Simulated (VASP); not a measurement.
# Ge2P2Pb (R-3m) in VASP: further runs

Aim: see how the results for Ge2P2Pb move with the level of theory and the settings. Levels: PBEsol, r2SCAN+rVV10. Tasks: single point.

All numbers are computed with VASP 6.6.1; they aren't measurements. Logs are shortened: lines on timing, memory, paths and dates and some standing lists are left out, and cuts for length are marked.

**1. The cell of the first run**

Symmetry: R-3m, No. 166, trigonal system. Conventional cell: a = 3.685 Å, b = 3.685 Å, c = 25.551 Å, α = 90.00°, β = 90.00°, γ = 120.00°. Ge (site symmetry 3m) has 3 P at 2.42 Å and 3 Pb at 3.09 Å within 3.2 Å. Within 3.2 Å of P (site symmetry 3m) lie 3 Ge at 2.42 Å and 3 P at 2.75 Å. Within 4.1 Å of Pb (site symmetry -3m) lie 6 Ge at 3.09 Å and 6 Pb at 3.69 Å and 6 P at 4.00 Å.

**2. Single point, PBEsol**

Contents of INCAR:

```
SYSTEM = Ge2P2Pb
ALGO = Normal
EDIFF = 1E-6
ENCUT = 520
GGA = PS
ISIF = 2
ISMEAR = -1
LASPH = .TRUE.
LCHARG = .TRUE.
LELF = .TRUE.
LREAL = .FALSE.
LVHAR = .TRUE.
LWAVE = .FALSE.
NBANDS = 34
NELM = 60
PREC = Accurate
SIGMA = 0.03
```

Contents of KPOINTS:

```
k-points
0
G
  6 6 6
  0 0 0
```

Contents of POSCAR:

```
Ge2P2Pb
1.0
    1.8426932412      1.0638794403      8.5169358034
   -1.8426932412      1.0638794403      8.5169358034
    0.0000000000     -2.1277588761      8.5169358040
Ge P Pb
2 2 1
Direct
    0.4208830703      0.4208830703      0.4208830703
    0.5791169297      0.5791169297      0.5791169297
    0.7992592534      0.7992592534      0.7992592534
    0.2007407466      0.2007407466      0.2007407466
    0.0000000000      0.0000000000      0.0000000000
```

Potentials or basis: VASP PAW PBE potentials, release 64 (Ge_d, P, Pb_d).

On the command line:

```bash
cat potpaw_PBE.64/Ge_d/POTCAR potpaw_PBE.64/P/POTCAR potpaw_PBE.64/Pb_d/POTCAR > POTCAR
mpirun -np 1 vasp_std > vasp.out
```

OUTCAR:

```text
SYSTEM = Ge2P2Pb
   EDIFF = 1E-6
   ENCUT = 520
   GGA = PS
   ISIF = 2
   ISMEAR = -1
   LASPH = .TRUE.
   LREAL = .FALSE.
   NELM = 60
   PREC = Accurate

 ion  position               nearest neighbor table
   1  0.421  0.421  0.421-   3 2.42   3 2.42   3 2.42   5 3.09   5 3.09   5 3.09
   2  0.579  0.579  0.579-   4 2.42   4 2.42   4 2.42   5 3.09   5 3.09   5 3.09
   3  0.799  0.799  0.799-   1 2.42   1 2.42   1 2.42   4 2.75   4 2.75   4 2.75
   4  0.201  0.201  0.201-   2 2.42   2 2.42   2 2.42   3 2.75   3 2.75   3 2.75
   5  0.000  0.000  0.000-   2 3.09   1 3.09   2 3.09   2 3.09   1 3.09   1 3.09

  LATTYP: Found a trigonal (rhomboedric) cell.
 ALAT       =     8.7786988400
 COS(alpha) =     0.9118797378

  Lattice vectors:

 A1 = (   1.8426932412,   1.0638794403,   8.5169358034)
 A2 = (  -1.8426932412,   1.0638794403,   8.5169358034)
 A3 = (   0.0000000000,  -2.1277588761,   8.5169358040)

Analysis of symmetry for initial positions (statically):
=====================================================================
 Subroutine PRICEL returns:
 Original cell was already a primitive cell.

 Routine SETGRP: Setting up the symmetry group for a
 trigonal (rhombohedral) supercell.

 Subroutine GETGRP returns: Found 12 space group operations
 (whereof 12 operations were pure point group operations)
 out of a pool of 12 trial point group operations.

The static configuration has the point symmetry D_3d.

Analysis of symmetry for dynamics (positions and initial velocities):
=====================================================================
 Subroutine PRICEL returns:
 Original cell was already a primitive cell.

 Routine SETGRP: Setting up the symmetry group for a
 trigonal (rhombohedral) supercell.

 Subroutine GETGRP returns: Found 12 space group operations
 (whereof 12 operations were pure point group operations)
 out of a pool of 12 trial point group operations.

The dynamic configuration has the point symmetry D_3d.

 Subroutine INISYM returns: Found 12 space group operations
 (whereof 12 operations are pure point group operations),
 and found     1 'primitive' translations

----------------------------------------------------------------------------------------

                                     Primitive cell

  volume of cell :     100.1798

  direct lattice vectors                    reciprocal lattice vectors
     1.842693241  1.063879440  8.516935803     0.271341962  0.156659355  0.039137706
    -1.842693241  1.063879440  8.516935803    -0.271341962  0.156659355  0.039137706
[... 94 lines left out ...]
   NSW    =      0    number of steps for IOM
   IBRION =     -1    ionic relax: 0-MD 1-quasi-New 2-CG
   NFREE  =      0    steps in history (QN), initial steepest desc. (CG)
   ISIF   =      2    stress and relaxation
   ISYM   =      2    0-nonsym 1-usesym 2-fastsym
   POTIM  = 0.5000    time-step for ionic-motion
   TEBEG  =    0.0;   TEEND  =   0.0 temperature during run
   PSTRESS=    0.0 pullay stress
   NELECT =      52.0000    total number of electrons
   NUPDOWN=      -1.0000    fix difference up-down
   EMIN   =  10.00;   EMAX   =-10.00  energy-range for DOS
   EFERMI =   0.00;   METHOD = LEGACY
   ISMEAR =    -1;   SIGMA  =   0.03  broadening in eV -4-tet -1-fermi 0-gaus
   EFERMI_NEDOS =   21; number of points for ismear=-14 and -15
   IALGO  =     38    algorithm
   IMIX   =      4    mixing-type and parameters
     AMIX     =   0.40;   BMIX     =  1.00
     AMIX_MAG =   1.60;   BMIX_MAG =  1.00
  volume/ion in A,a.u.               =      20.04       135.21
  Fermi-wavevector in a.u.,A,eV,Ry     =   1.315677  2.486269 23.551763  1.731006
  Thomas-Fermi vector in A             =   2.445843
   LORBIT       =      0    0 simple, 1 ext, 2 COOP (PROOUT), +10 PAW based schemes
   GGA     = PS    functional components
   LHFCALC =     F    Hartree Fock is set to
   AEXX    =    0.0000 exact exchange contribution
   IVDW    =     0    specifies the selected vdW correction
   LEPSILON=     F    determine dielectric tensor
   LRPA    =     F    only Hartree local field effects (RPA)
 non-spin polarized calculation
  energy-cutoff  :      520.00
  volume of cell :      100.18
 maximum number of plane-waves:      2724
 NGX is ok and might be reduce to    70

 number of electron      52.0000002 magnetization

 Free energy of the ion-electron system (eV)
  ---------------------------------------------------
  ext. energy  EPLUGINS =         0.00000000
  ---------------------------------------------------
  free energy    TOTEN  =       -24.98968010 eV

  energy without entropy =      -24.98363651  energy(sigma->0) =      -24.98665830

 E-fermi :   7.1967     XC(G=0): -10.8829

 val. band max:        7.1561865014   @ k =   0.5000   0.5000   0.0000
 cond. band min:       7.2215272421   @ k =   0.5000   0.3333   0.1667
 fundamental gap:      0.0653407407
 Fermi energy:         7.1967351303

 k-point     1 :       0.0000    0.0000    0.0000
  band No.  band energies     occupation
      1     -17.3281      2.00000
      2     -17.3281      2.00000
      3     -17.3279      2.00000
      4     -17.3279      2.00000
      5     -17.3169      2.00000
      6     -17.3140      2.00000
[... 877 lines left out ...]
     33      12.1944      0.00000
     34      13.6406      0.00000

 [... further k-points ...]

------------------------ aborting loop because EDIFF is reached ----------------------------------------

  FORCE on cell =-STRESS in cart. coord.  units (eV):
  Direction    XX          YY          ZZ          XY          YZ          ZX
  --------------------------------------------------------------------------------------
  -------------------------------------------------------------------------------------
  Total       -0.0086766     -0.0086766      0.0004230      0.0000000      0.0000000      0.0000000
  in kB       -0.1387652     -0.1387652      0.0067643      0.0000000      0.0000000      0.0000000
  external PRESSURE =      -0.0902554 kB  Pullay stress =       0.0000000 kB

 VOLUME and BASIS-vectors are now :
 -----------------------------------------------------------------------------
  energy-cutoff  :      520.00
  volume of cell :      100.18
      direct lattice vectors                 reciprocal lattice vectors
     1.842693241  1.063879440  8.516935803     0.271341962  0.156659355  0.039137706
    -1.842693241  1.063879440  8.516935803    -0.271341962  0.156659355  0.039137706
     0.000000000 -2.127758876  8.516935804     0.000000000 -0.313318710  0.039137707

 POSITION                                       TOTAL-FORCE (eV/Angst)
 -----------------------------------------------------------------------------------
      0.00000      0.00000     10.75390         0.000000      0.000000      0.007613
      0.00000      0.00000     14.79691         0.000000     -0.000000     -0.007613
      0.00000      0.00000     20.42172         0.000000     -0.000000     -0.016279
      0.00000      0.00000      5.12909         0.000000      0.000000      0.016279
      0.00000      0.00000      0.00000        -0.000000      0.000000      0.000000
 -----------------------------------------------------------------------------------
    total drift:                               -0.000000     -0.000000      0.000000

  FREE ENERGIE OF THE ION-ELECTRON SYSTEM (eV)
  ---------------------------------------------------
  free  energy   TOTEN  =       -24.9896800987 eV

  energy  without entropy=      -24.9836365060  energy(sigma->0) =      -24.98665830
```

OSZICAR:

```text
N       E                     dE             d eps       ncg     rms          rms(c)
DAV:   1     0.517991445466E+03    0.51799E+03   -0.24394E+04  2552   0.318E+03
DAV:   2     0.621760667447E+02   -0.45582E+03   -0.44136E+03  2192   0.775E+02
DAV:   3    -0.202940939856E+02   -0.82470E+02   -0.80955E+02  2554   0.209E+02
DAV:   4    -0.251996406271E+02   -0.49055E+01   -0.48573E+01  2680   0.554E+01
DAV:   5    -0.253519844844E+02   -0.15234E+00   -0.15198E+00  2840   0.103E+01    0.654E+00
DAV:   6    -0.250332406156E+02    0.31874E+00   -0.96757E-01  2850   0.610E+00    0.365E+00
DAV:   7    -0.249963134831E+02    0.36927E-01   -0.19307E-01  2894   0.226E+00    0.174E+00
DAV:   8    -0.249908926692E+02    0.54208E-02   -0.44825E-02  2980   0.109E+00    0.218E-01
DAV:   9    -0.249896994471E+02    0.11932E-02   -0.47544E-03  2606   0.449E-01    0.145E-01
DAV:  10    -0.249896704556E+02    0.28992E-04   -0.12226E-03  2716   0.199E-01    0.577E-02
DAV:  11    -0.249896780901E+02   -0.76345E-05   -0.14543E-04  2614   0.760E-02    0.238E-02
DAV:  12    -0.249896812392E+02   -0.31491E-05   -0.19367E-05  2420   0.311E-02    0.644E-03
DAV:  13    -0.249896799515E+02    0.12877E-05   -0.54445E-06  2366   0.186E-02    0.444E-03
DAV:  14    -0.249896800987E+02   -0.14727E-06   -0.93851E-07  1482   0.615E-03
   1 F= -.24989680E+02 E0= -.24986658E+02  d E =-.604359E-02
```

stdout:

```text
POSCAR found type information on POSCAR GeP Pb
 POSCAR found :  3 types and       5 ions
 scaLAPACK will be used
 -----------------------------------------------------------------------------
|                                                                             |
|                                                                             |
|     You enforced a specific xc type in the INCAR file but a different       |
|     I HOPE YOU KNOW WHAT YOU ARE DOING!                                     |
|                                                                             |
 -----------------------------------------------------------------------------

 LDA part: xc-table for (Slater+PW92), standard interpolation
 POSCAR, INCAR and KPOINTS ok, starting setup
 FFT: planning ... GRIDC
 FFT: planning ... GRID_SOFT
 FFT: planning ... GRID
 WAVECAR not read
 entering main loop
```

Wall time 6.2 min (1 thread of Intel Xeon 6975P-C (Granite Rapids), shared host); peak memory 0.72 GiB.

Results:

| Item | Value |
| --- | --- |
| Free energy | -24.9897 eV |
| Pressure | 0.0 GPa |
| Largest force | 0.016 eV/Å |
| Band gap on the k mesh | zero (bands 26 and 27 overlap by 2.50 eV) |

Forces on the atoms (eV/Å):
```
Ge   0.000  0.000  0.008
Ge   0.000  0.000 -0.008
P    0.000  0.000 -0.016
P    0.000  0.000  0.016
Pb   0.000  0.000  0.000
```

Levels at points of the mesh, in eV from the Fermi level:
```tsv
k point	band 24	band 25	band 26	band 27	band 28	band 29
(0.00, 0.00, 0.00)	-1.01	0.33	0.68	2.19	2.19	2.81
(0.50, 0.00, 0.00)	-2.26	-2.17	-1.44	-1.38	2.24	2.45
(0.50, 0.50, 0.00)	-3.53	-1.96	-0.16	-0.04	1.24	1.31
(0.50, 0.50, 0.50)	-1.00	-1.00	1.12	1.92	1.92	2.08
```

Caveat: the PAW data sets were made with another functional, which shifts forces and pressure a little; spin-orbit coupling is left out, which moves the levels of the heavy elements.

**3. Single point, r2SCAN+rVV10**

This run uses another cell than the first one, of 20.75 Å³/atom.

Contents of POSCAR:

```
Ge2P2Pb
1.0
    1.8295445186      1.0562880219      8.9468663104
   -1.8295445186      1.0562880219      8.9468663104
    0.0000000000     -2.1125760390      8.9468663110
Ge P Pb
2 2 1
Direct
    0.4205578825      0.4205578825      0.4205578825
    0.5794421175      0.5794421175      0.5794421175
    0.7957942407      0.7957942407      0.7957942407
    0.2042057593      0.2042057593      0.2042057593
    0.0000000000      0.0000000000      0.0000000000
```

Contents of INCAR.step1:

```
SYSTEM = Ge2P2Pb
  PREC = Accurate
  ENCUT = 520
  ISMEAR = -1
  SIGMA = 0.03
  LREAL = .False.
  LASPH = .True.
  NELM = 100
  NBANDS = 34
  GGA = PE
  ALGO = Normal
  EDIFF = 1E-4
  LWAVE = .True.
  LCHARG = .False.
```

Contents of INCAR.step2:

```
SYSTEM = Ge2P2Pb
  PREC = Accurate
  ENCUT = 520
  EDIFF = 1E-7
  ISMEAR = -1
  SIGMA = 0.03
  LREAL = .False.
  LASPH = .True.
  NELM = 100
  ALGO = Normal
  ISIF = 2
  LWAVE = .False.
  LCHARG = .False.
  METAGGA = R2SCAN
  LMIXTAU = .True.
  LUSE_VDW = .True.
  IVDW_NL = 2
  BPARAM = 11.95
  CPARAM = 0.0093
  NBANDS = 34
  ISTART = 1
```

Contents of KPOINTS:

```
regular mesh
0
Gamma
  8 8 8
  0 0 0
```

Potentials or basis: VASP PAW PBE potentials, release 64 (Ge_d, P, Pb_d).

On the command line:

```bash
cat potpaw_PBE.64/Ge_d/POTCAR potpaw_PBE.64/P/POTCAR potpaw_PBE.64/Pb_d/POTCAR > POTCAR
cp INCAR.step1 INCAR
mpirun -np 1 vasp_std > vasp.out
cp INCAR.step2 INCAR
mpirun -np 1 vasp_std > vasp.out
```

It took 51 min on 1 thread of Intel Xeon 6975P-C (Granite Rapids), shared host; peak memory 2 GiB.

The run converged. Its results:

| Item | Value |
| --- | --- |
| Free energy | -99.9691 eV |
| Pressure | 0.0 GPa |
| Largest force | 0.012 eV/Å |
| Band gap on the k mesh | zero (bands 26 and 27 overlap by 3.01 eV) |

Forces on the atoms (eV/Å):
```
Ge   0.000  0.000  0.012
Ge   0.000  0.000 -0.012
P    0.000  0.000 -0.010
P    0.000  0.000  0.010
Pb   0.000  0.000  0.000
```

Stress tensor (GPa, compression positive):
```
-0.07  0.00  0.00
 0.00 -0.07  0.00
 0.00  0.00  0.02
```

Levels at points of the mesh, in eV from the Fermi level:
```
           k point  band 23  band 24  band 25  band 26  band 27  band 28  band 29  band 30
(0.00, 0.00, 0.00)    -1.17    -1.17     0.60     0.74     2.56     2.56     2.77     2.95
(0.50, 0.00, 0.00)    -3.25    -2.61    -2.23    -1.75    -1.43     2.26     2.32     2.35
(0.50, 0.50, 0.00)    -3.73    -3.72    -2.48    -0.03    -0.01     0.79     1.62     2.26
(0.50, 0.50, 0.50)    -1.56    -1.17    -1.17     1.58     2.31     2.31     2.46     3.16
```

Caveat: the PAW data sets were made with another functional, which shifts forces and pressure a little; spin-orbit coupling is left out, which moves the levels of the heavy elements.

The gap in the log of VASP goes by the Fermi energy; the results here count the filled bands.